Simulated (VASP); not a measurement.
# CoSn (P6_3/mmc) in VASP: relaxation of cell and atoms with PBE

Aim: the relaxation of cell and atoms of CoSn with PBE.

All numbers are computed with VASP 6.6.1; they aren't measurements. Logs are shortened: lines on timing, memory, paths and dates and some standing lists are left out, and cuts for length are marked.

**1. The cell of the first run**

The structure is hexagonal, space group P6_3/mmc (No. 194). Conventional cell: a = 4.389 Å, b = 4.389 Å, c = 5.029 Å, α = 90.00°, β = 90.00°, γ = 120.00°. Co (site symmetry -6m2) has 5 Sn at 2.51 to 2.53 Å within 3.3 Å. Sn (site symmetry -6m2) has 5 Co at 2.51 to 2.53 Å within 3.3 Å.

The cell was generated, and may not be a known phase.

**2. Relaxation of cell and atoms, PBE**

Input file INCAR:

```
SYSTEM = CoSn
PREC = Accurate
ENCUT = 600
EDIFF = 1E-7
ISMEAR = 0
SIGMA = 0.1
LREAL = .FALSE.
LASPH = .TRUE.
NELM = 100
ALGO = Fast
ISIF = 3
LWAVE = .FALSE.
LCHARG = .FALSE.
GGA = PE
IBRION = 2
NSW = 100
EDIFFG = -0.01
```

Input file KPOINTS:

```
Automatic mesh
0
G
  12 12 10
  0 0 0
```

Input file POSCAR:

```
CoSn
1.0
    4.3888085758      0.0000000000      0.0000000000
   -2.1944042879      3.8008197190      0.0000000000
    0.0000000000      0.0000000000      5.0285681485
Co Sn
2 2
Direct
    0.6666666667      0.3333333333      0.7500000000
    0.3333333333      0.6666666667      0.2500000000
    0.6666666667      0.3333333333      0.2500000000
    0.3333333333      0.6666666667      0.7500000000
```

Potentials or basis: VASP PAW PBE potentials, release 64 (Co, Sn_d).

On the command line:

```sh
> cat potpaw_PBE.64/Co/POTCAR potpaw_PBE.64/Sn_d/POTCAR > POTCAR
> mpirun -np 1 vasp_std > vasp.out
```

OUTCAR:

```text
SYSTEM = CoSn
   PREC = Accurate
   ENCUT = 600
   EDIFF = 1E-7
   ISMEAR = 0
   LREAL = .FALSE.
   LASPH = .TRUE.
   NELM = 100
   ISIF = 3
   GGA = PE
   IBRION = 2
   NSW = 100
   EDIFFG = -0.01

 ion  position               nearest neighbor table
   1  0.667  0.333  0.750-   3 2.51   3 2.51   4 2.53   4 2.53   4 2.53
   2  0.333  0.667  0.250-   4 2.51   4 2.51   3 2.53   3 2.53   3 2.53
   3  0.667  0.333  0.250-   1 2.51   1 2.51   2 2.53   2 2.53   2 2.53   4 3.57   4 3.57   4 3.57
                             4 3.57   4 3.57   4 3.57
   4  0.333  0.667  0.750-   2 2.51   2 2.51   1 2.53   1 2.53   1 2.53   3 3.57   3 3.57   3 3.57
                             3 3.57   3 3.57   3 3.57

  LATTYP: Found a hexagonal cell.
 ALAT       =     4.3888085758
 C/A-ratio  =     1.1457706714

  Lattice vectors:

 A1 = (   4.3888085758,   0.0000000000,   0.0000000000)
 A2 = (  -2.1944042879,   3.8008197190,   0.0000000000)
 A3 = (   0.0000000000,   0.0000000000,   5.0285681485)

Analysis of symmetry for initial positions (statically):
=====================================================================
 Subroutine PRICEL returns:
 Original cell was already a primitive cell.

 Routine SETGRP: Setting up the symmetry group for a
 hexagonal supercell.

 Subroutine GETGRP returns: Found 24 space group operations
 (whereof 12 operations were pure point group operations)
 out of a pool of 24 trial point group operations.

The static configuration has the point symmetry D_3d.
 The point group associated with its full space group is D_6h.

Analysis of symmetry for dynamics (positions and initial velocities):
=====================================================================
 Subroutine PRICEL returns:
 Original cell was already a primitive cell.

 Routine SETGRP: Setting up the symmetry group for a
 hexagonal supercell.

 Subroutine GETGRP returns: Found 24 space group operations
 (whereof 12 operations were pure point group operations)
 out of a pool of 24 trial point group operations.

The dynamic configuration has the point symmetry D_3d.
 The point group associated with its full space group is D_6h.

 Subroutine INISYM returns: Found 24 space group operations
 (whereof 12 operations are pure point group operations),
 and found     1 'primitive' translations

----------------------------------------------------------------------------------------

                                     Primitive cell

  volume of cell :      83.8819

  direct lattice vectors                    reciprocal lattice vectors
     4.388808576  0.000000000  0.000000000     0.227852271  0.131550570  0.000000000
    -2.194404288  3.800819719  0.000000000     0.000000000  0.263101140  0.000000000
     0.000000000  0.000000000  5.028568148     0.000000000  0.000000000  0.198863766

  length of vectors
     4.388808576  4.388808576  5.028568148     0.263101140  0.263101140  0.198863766

  position of ions in fractional coordinates (direct lattice)
     0.666666667  0.333333333  0.750000000
     0.333333333  0.666666667  0.250000000
     0.666666667  0.333333333  0.250000000
     0.333333333  0.666666667  0.750000000

  ion indices of the primitive-cell ions
   primitive index   ion index
                 1           1
                 2           2
                 3           3
                 4           4

----------------------------------------------------------------------------------------

 KPOINTS: Automatic mesh

Automatic generation of k-mesh.
 Grid dimensions read from file:
 generate k-points for:   12   12   10

 Generating k-lattice:

  Cartesian coordinates                     Fractional coordinates (reciprocal lattice)
     0.018987689  0.010962547  0.000000000     0.083333333  0.000000000  0.000000000
     0.000000000  0.021925095  0.000000000     0.000000000  0.083333333  0.000000000
     0.000000000  0.000000000  0.019886377     0.000000000  0.000000000  0.100000000

  Length of vectors
     0.021925095  0.021925095  0.019886377

  Shift w.r.t. Gamma in fractional coordinates (k-lattice)
     0.000000000  0.000000000  0.000000000

 Subroutine IBZKPT returns following result:
 ===========================================

 Found    114 irreducible k-points:

 Following reciprocal coordinates:
            Coordinates               Weight
  0.000000  0.000000  0.000000      1.000000
  0.083333  0.000000  0.000000      6.000000
  0.166667  0.000000  0.000000      6.000000
  0.250000  0.000000  0.000000      6.000000
  0.333333  0.000000  0.000000      6.000000
  0.416667  0.000000  0.000000      6.000000
[... 16 lines left out ...]
  0.250000  0.000000  0.100000     12.000000
  0.333333  0.000000  0.100000     12.000000
 [... further k-points ...]
   k-points           NKPTS =    114   k-points in BZ     NKDIM =    114   number of bands    NBANDS=     27
   number of dos      NEDOS =    301   number of ions     NIONS =      4
   total plane-waves  NPLWV =  51840
   dimension x,y,z NGX =    36 NGY =   36 NGZ =   40
   dimension x,y,z NGXF=    72 NGYF=   72 NGZF=   80
   ions per type =               2   2
   NGX,Y,Z   is equivalent  to a cutoff of  13.64, 13.64, 13.22 a.u.
   NGXF,Y,Z  is equivalent  to a cutoff of  27.27, 27.27, 26.45 a.u.
 SYSTEM =  CoSn
   PREC   = accura    normal or accurate (medium, high low for compatibility)
   ISTART =      0    job   : 0-new  1-cont  2-samecut
   ICHARG =      2    charge: 1-file 2-atom 10-const
   ISPIN  =      1    spin polarized calculation?
   LNONCOLLINEAR =      F non collinear calculations
   LSORBIT =      F    spin-orbit coupling
   LASPH  =      T    aspherical Exc in radial PAW
   ENCUT  =  600.0 eV  44.10 Ry    6.64 a.u.   8.77  8.77 10.04*2*pi/ulx,y,z
   NELM   =    100;   NELMIN=  2; NELMDL= -5     # of ELM steps
   EDIFF  = 0.1E-06   stopping-criterion for ELM
   LREAL  =      F    real-space projection
   EDIFFG = -.1E-01   stopping-criterion for IOM
   NSW    =    100    number of steps for IOM
   IBRION =      2    ionic relax: 0-MD 1-quasi-New 2-CG
   NFREE  =      1    steps in history (QN), initial steepest desc. (CG)
   ISIF   =      3    stress and relaxation
   ISYM   =      2    0-nonsym 1-usesym 2-fastsym
   POTIM  = 0.5000    time-step for ionic-motion
   TEBEG  =    0.0;   TEEND  =   0.0 temperature during run
   PSTRESS=    0.0 pullay stress
   NELECT =      46.0000    total number of electrons
   NUPDOWN=      -1.0000    fix difference up-down
   EMIN   =  10.00;   EMAX   =-10.00  energy-range for DOS
   EFERMI =   0.00;   METHOD = LEGACY
   ISMEAR =     0;   SIGMA  =   0.10  broadening in eV -4-tet -1-fermi 0-gaus
   EFERMI_NEDOS =   21; number of points for ismear=-14 and -15
   IALGO  =     68    algorithm
   IMIX   =      4    mixing-type and parameters
     AMIX     =   0.40;   BMIX     =  1.00
     AMIX_MAG =   1.60;   BMIX_MAG =  1.00
  volume/ion in A,a.u.               =      20.97       141.52
  Fermi-wavevector in a.u.,A,eV,Ry     =   1.340000  2.532232 24.430609  1.795599
  Thomas-Fermi vector in A             =   2.468347
   LORBIT       =      0    0 simple, 1 ext, 2 COOP (PROOUT), +10 PAW based schemes
   GGA     = PE    functional components
   LHFCALC =     F    Hartree Fock is set to
   AEXX    =    0.0000 exact exchange contribution
   IVDW    =     0    specifies the selected vdW correction
   LEPSILON=     F    determine dielectric tensor
   LRPA    =     F    only Hartree local field effects (RPA)
 conjugate gradient relaxation of ions
 non-spin polarized calculation
 RMM-DIIS sequential band-by-band and
 Gauss-broadening in eV      SIGMA  =   0.10
  energy-cutoff  :      600.00
  volume of cell :       83.88
 maximum number of plane-waves:      2835
 NGX is ok and might be reduce to    36
   NGX = 17   NGY = 17   NGZ = 21

--------------------------------------- Ionic step        1  -------------------------------------------

 number of electron      45.9999982 magnetization

 Free energy of the ion-electron system (eV)
  ---------------------------------------------------
  ext. energy  EPLUGINS =         0.00000000
  ---------------------------------------------------
  free energy    TOTEN  =       -19.97556673 eV

  energy without entropy =      -19.95507570  energy(sigma->0) =      -19.96532121

------------------------ aborting loop because EDIFF is reached ----------------------------------------

  FORCE on cell =-STRESS in cart. coord.  units (eV):
  Direction    XX          YY          ZZ          XY          YZ          ZX
  --------------------------------------------------------------------------------------
  -------------------------------------------------------------------------------------
  Total        0.2031494      0.2031494     -0.0821933      0.0000000     -0.0000000      0.0000000
  in kB        3.8802340      3.8802340     -1.5699250      0.0000000     -0.0000000      0.0000000
  external PRESSURE =       2.0635143 kB  Pullay stress =       0.0000000 kB
[... 61 lines left out ...]
  energy  without entropy=      -19.9553476536  energy(sigma->0) =      -19.96566599

--------------------------------------- Ionic step        3  -------------------------------------------

 number of electron      45.9999982 magnetization

 Free energy of the ion-electron system (eV)
  ---------------------------------------------------
  ext. energy  EPLUGINS =         0.00000000
  ---------------------------------------------------
  free energy    TOTEN  =       -19.97600891 eV

  energy without entropy =      -19.95540037  energy(sigma->0) =      -19.96570464

 E-fermi :   6.8521     XC(G=0): -10.4657

 val. band max:        6.8437734231   @ k =   0.3333   0.3333   0.4000
 cond. band min:       6.8530195652   @ k =   0.2500   0.0000   0.0000
 fundamental gap:      0.0092461421
 Fermi energy:         6.8520849838

 k-point     1 :       0.0000    0.0000    0.0000
  band No.  band energies     occupation
      1     -14.1421      2.00000
      2     -14.1035      2.00000
      3     -14.0604      2.00000
      4     -14.0604      2.00000
      5     -14.0542      2.00000
      6     -14.0542      2.00000
[... 709 lines left out ...]
     26       8.5591      0.00000
     27      10.0711      0.00000

 [... further k-points ...]

------------------------ aborting loop because EDIFF is reached ----------------------------------------

  FORCE on cell =-STRESS in cart. coord.  units (eV):
  Direction    XX          YY          ZZ          XY          YZ          ZX
  --------------------------------------------------------------------------------------
  -------------------------------------------------------------------------------------
  Total        0.0009264      0.0009264     -0.0083251     -0.0000000      0.0000000      0.0000000
  in kB        0.0176392      0.0176392     -0.1585094     -0.0000000      0.0000000      0.0000000
  external PRESSURE =      -0.0410770 kB  Pullay stress =       0.0000000 kB
[... 19 lines left out ...]
  FREE ENERGIE OF THE ION-ELECTRON SYSTEM (eV)
  ---------------------------------------------------
  free  energy   TOTEN  =       -19.9760089082 eV

  energy  without entropy=      -19.9554003736  energy(sigma->0) =      -19.96570464

 reached required accuracy - stopping structural energy minimisation
```

Wall time 9.3 min (1 thread of AMD EPYC 9R45 (Zen 5), shared host); peak memory 0.41 GiB.

Results:

```
Free energy                           : -19.9760 eV
Relaxed volume                        : 21.04 Å³/atom
Relaxed cell                          : a = 4.398 Å, b = 4.398 Å, c = 5.025 Å, α = 90.00°, β = 90.00°, γ = 120.00°
Space group after relaxing (to 0.1 Å) : P6_3/mmc (No. 194)
Energy gained by relaxing             : 0.1 meV/atom
Ionic steps                           : 3
Pressure after relaxing               : 0.0 GPa
Band gap on the k mesh                : zero (bands 23 and 24 overlap by 3.28 eV)
```

The path:
```tsv
step	energy change (eV)	largest force (eV/Å)	pressure (GPa)	volume (Å³)
1	0.0000	0.0000	0.21	83.88
2	-0.0004	0.0000	-0.07	84.21
3	-0.0004	0.0000	0.00	84.15
```

Final structure:
```
CELL_PARAMETERS angstrom
4.39753 0.00000 0.00000
-2.19876 3.80837 0.00000
0.00000 0.00000 5.02453
ATOMIC_POSITIONS crystal
Co 0.66667 0.33333 0.75000
Co 0.33333 0.66667 0.25000
Sn 0.66667 0.33333 0.25000
Sn 0.33333 0.66667 0.75000
```

Caveat: spin-orbit coupling is left out, which moves the levels of the heavy elements; the run has no spin polarisation. Spin polarisation is off, so any magnetic state and its effect on volume and gap are missing.
